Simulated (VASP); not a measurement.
BAs: single point with PBE+D3(BJ)

The system is BAs, a slab with vacuum.

```
B As
1.0
     3.37526    0.00000    0.00000
    -1.68763    2.92306    0.00000
     0.00000    0.00000   17.50000
B As
2 2
Direct
  0.33333 0.66667 0.25714
  0.00000 0.00000 0.47314
  0.66667 0.33333 0.25714
  0.33333 0.66667 0.47314
```

```yaml
Program: VASP 6.6.1
Task: single point
Functional: PBE
Dispersion: D3(BJ)
Potentials_or_basis: VASP PAW PBE potentials, release 64 (B, As)
Cutoff: 420 eV
k_mesh: 9 × 9 × 1
Occupations: gaussian, width 0.05 eV
Spin: no spin polarisation
Dipole_correction: yes
Further_INCAR_settings: ALGO = Normal; EDIFF = 1e-06; NBANDS = 16; NELMDL = -8
```

* Largest force: 0.075 eV/Å
* Band gap on the k mesh: 0.61 eV, direct
* Dispersion energy per atom: -0.182 eV

Forces in eV/Å, atoms in the order of the input:
```
B    0.000  0.000  0.034
B    0.000  0.000  0.028
As   0.000  0.000  0.012
As   0.000  0.000 -0.075
```

Levels at points of the mesh, in eV from the valence-band top:
| k point | band 4 | band 5 | band 6 | band 7 | band 8 | band 9 | band 10 | band 11 | band 12 | band 13 |
| --- | --- | --- | --- | --- | --- | --- | --- | --- | --- | --- |
| (0.00, 0.00, 0.00) | -3.38 | -1.62 | -1.62 | -1.47 | -1.47 | 3.61 | 3.74 | 3.94 | 4.40 | 4.73 |

It took 88 s on 1 thread of Intel Xeon 8259CL, with other jobs on the host, peak memory 0.25 GiB.
